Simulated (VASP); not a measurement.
Here is a VASP 6.6.1 calculation.

File INCAR:

```
SYSTEM = TeWSe
ALGO = Normal
DIPOL = 0.5 0.5 0.626
EDIFF = 1E-6
ENCUT = 400
GGA = PS
GGA_COMPAT = .False.
IDIPOL = 3
ISIF = 2
ISMEAR = 0
LASPH = .True.
LCHARG = .False.
LDIPOL = .True.
LREAL = .False.
LWAVE = .False.
NBANDS = 20
NELM = 120
NELMDL = -8
PREC = Accurate
SIGMA = 0.04
```

KPOINTS

```
k-points
0
Gamma
  12 12 1
  0 0 0
```

File POSCAR:

```
TeWSe
1.0
    3.3033090957      0.0000000000      0.0000000000
   -1.6516545479      2.8607495934      0.0000000000
    0.0000000000      0.0000000000     25.0400000000
Se W Te
1 1 1
Direct
    0.0000000000      0.0000000000      0.5567516820
    0.3333333333      0.6666666667      0.6223813095
    0.0000000000      0.0000000000      0.6982081848
```

Potentials or basis: VASP PAW PBE potentials, release 64 (Se, W_sv, Te).

Launch:

```sh
$ cat potpaw_PBE.64/Se/POTCAR potpaw_PBE.64/W_sv/POTCAR potpaw_PBE.64/Te/POTCAR > POTCAR
$ mpirun -np 1 vasp_std > vasp.out
```

Question: Estimate the band gap on the k mesh.

Answer: 1.46 eV (least direct gap 1.81 eV).

Question: Predict the largest force.

Answer: 0.150 eV/Å.

Forces in eV/Å, atoms in the order of the input:
```
Se   0.000  0.000 -0.150
W    0.000  0.000  0.043
Te   0.000  0.000  0.107
```

Caveat: the PAW data sets were made with another functional, which shifts forces and pressure a little; spin-orbit coupling is left out, which moves the levels of the heavy elements.

The PBEsol single point behind this (3 atoms in its input) needed 2.1 min of wall time on one MPI rank of AMD EPYC 7R43 (Zen 3). The host was shared with other jobs, which can slow a run.
